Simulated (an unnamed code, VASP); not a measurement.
CoO in VASP and in the unnamed code

File INCAR:

```
PREC     = Accurate       # precision mode
ENCUT    = 520            # plane-wave cutoff, eV
EDIFF    = 1E-7           # SCF threshold, eV
ISMEAR   = 0              # smearing method
SIGMA    = 0.05           # smearing width, eV
LREAL    = F              # projectors in reciprocal space
LASPH    = T              # aspherical terms in the spheres
NELM     = 150            # most SCF steps
ALGO     = Normal         # electronic algorithm
ISIF     = 2              # what is computed and relaxed
LWAVE    = F              # write WAVECAR
LCHARG   = F              # write CHGCAR
ISPIN    = 2              # spin polarisation
MAGMOM   = 2.6 0.23       # initial moments
LORBIT   = 11             # projections on sites
LMAXMIX  = 4              # l up to which the mixer works
LDAU     = T              # DFT+U
LDAUTYPE = 2            
LDAUL    = 2 -1           # shell
LDAUU    = 3.32 0         # U, eV
LDAUJ    = 0 0          
LDAUPRINT= 1            
GGA      = PS             # functional
NBANDS   = 18             # bands
```

KPOINTS

```
regular mesh
0
Gamma
  12 12 12
```

File POSCAR:

```
CoO
1.0
    1.5054695445      0.8691832468      2.4399269062
   -1.5054695445      0.8691832468      2.4399269062
    0.0000000000     -1.7383664936      2.4399269062
Co O
1 1
Direct
    0.0000000000      0.0000000000      0.0000000000
    0.5000000000      0.5000000000      0.5000000000
```

Input for the unnamed code:

```yaml
crystal:
  lattice:
    - [1.5054695445, 0.8691832468, 2.4399269062]
    - [-1.5054695445, 0.8691832468, 2.4399269062]
    - [0.0, -1.7383664936, 2.4399269062]
  atoms:
    - { symbol: Co, position: [0.0, 0.0, 0.0], spin: 2.6 }
    - { symbol: O, position: [0.5, 0.5, 0.5], spin: 0.23 }
magnetization:
  spin_polarized: true
basis:
  ecutwfc: 420
  fft_grid_basis: typed
kpoints:
  mp_grid: { grid: [12, 12, 12] }
hamiltonian:
  xc: pbesol
  hubbard: { sites: [{ species: Co, l: d, u_eff: 3.32 }] }
scf:
  occupations: { method: gaussian, width: 0.05 }
output:
  forces: true
  stress: true
  eigenvalues: true
  bader: true
  write_density: true
  volumetric_format: npy
  populations: true
```

Alike in both runs: task single point; functional PBEsol; k mesh 12 × 12 × 12; occupations gaussian, width 0.05 eV; collinear spin; Hubbard terms Co d U = 3.32 eV.

|  | VASP | unnamed code |
| --- | --- | --- |
| version | VASP 6.6.1 | unnamed code |
| potentials or method | VASP PAW PBE potentials, release 64 (Co, O) | scalar-relativistic, plane waves, PAW |
| plane-wave cutoff (eV) | 520 | 420 |
| valence electrons in the cell | 15 | 23 |

|  | VASP | unnamed code | unnamed code less VASP |
| --- | --- | --- | --- |
| pressure (GPa) | -7.6 | 1.2 | +8.79 |
| traceless stress, the component that is largest in VASP (GPa) | -0.98 | -0.44 | +0.532 |
| net moment per atom (μB) | 1.50 | 1.50 | 0.000 |
| size of the moment on the site where the two differ most (μB) | 2.72 | 2.59 | -0.132 |

VASP's potentials were made for PBE, not for PBEsol. Site moments also hang on the region over which each program counts them. The programs project onto different local orbitals, so the same U acts differently, and such runs can settle in different states. VASP's potentials hold 15 valence electrons a cell and the unnamed code's 23, so a difference there can come from the potentials and not from the codes. The unnamed code's warnings: negative dielectric reading.

Cost of the runs:

|  | VASP | unnamed code |
| --- | --- | --- |
| wall time | not given | 73 s |
| run on | 1 core | 2 threads |
| processor | AMD EPYC 9R45 (Zen 5) | Intel Xeon Platinum 8259CL (Skylake/Cascade Lake) |
| launch command | `mpirun -np 1 vasp_std > vasp.out` | `dft run input.yaml --threads 2 --pin off --max-ram 4096MiB --backend cpu --events-out ev --progress --plain --runs-dir out` |

Each run was timed once on a shared host, so it is rough. A time includes anything else that the run computed. The unnamed code was a development build.
